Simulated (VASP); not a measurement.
Input of a VASP 6.6.1 run:

File INCAR:

```
PREC = Accurate
ENCUT = 520
EDIFF = 1E-7
ISMEAR = -1
SIGMA = 0.05
LREAL = Auto
LASPH = T
NELM = 150
ALGO = Normal
ISIF = 2
LWAVE = F
LCHARG = T
ISPIN = 2
MAGMOM = 0 0 0 0 0 0 0 0 0 0 0 0 0 0 0 0 0
LORBIT = 11
LELF = T
LVHAR = T
NBANDS = 56
```

Contents of KPOINTS:

```
Automatic mesh
0
Gamma
  2 2 2
```

POSCAR

```
GaSi16
1.0
    0.0000000000      5.4300000000      5.4300000000
    5.4300000000      0.0000000000      5.4300000000
    5.4300000000      5.4300000000      0.0000000000
Si Ga
16 1
Direct
    0.0118742173      0.0117874770     -0.0349941068
    0.1197203499      0.1196667587      0.1198249540
    0.0006090239      0.0005318600      0.4923224678
    0.1357197053      0.1356460405      0.5933841621
   -0.0285457643      0.5102465009      0.0082253223
    0.1196025783      0.6412677716      0.1198847145
    0.0006081952      0.5069196133      0.4923614180
    0.1148377532      0.6274419890      0.6306830571
    0.5103259669     -0.0286830571      0.0082294659
    0.6413588398      0.1195244015      0.1198960405
    0.5069908840      0.0005308471      0.4923674954
    0.6275217311      0.1147506446      0.6306843462
    0.5105829650      0.5105566298      0.0082511050
    0.6101762431      0.6100467772      0.1704051565
    0.4869991713      0.4869124309      0.5396500000
    0.6275479742      0.6274741252      0.6306995396
    0.3504325046      0.3502577348      0.9499295580
```

Potentials or basis: VASP PAW LDA potentials, release 64 (Si, Ga_d).

Launch:

```sh
$ cat potpaw_LDA.64/Si/POTCAR potpaw_LDA.64/Ga_d/POTCAR > POTCAR
$ mpirun -np 1 vasp_std > vasp.out
```

(1) Estimate the pressure.

(2) What does it give for the largest force?

Results:

(1) 2.1 GPa.

(2) 0.529 eV/Å.

Caveat: the k points lie up to 0.50 Å⁻¹ apart; no moment was typed at the start, so none could form.

Timing: the LDA single point behind this (17 atoms in its input) needed 7.2 min of wall time on one MPI rank of AMD EPYC 9R14 (Zen 4). The host was shared with other jobs.
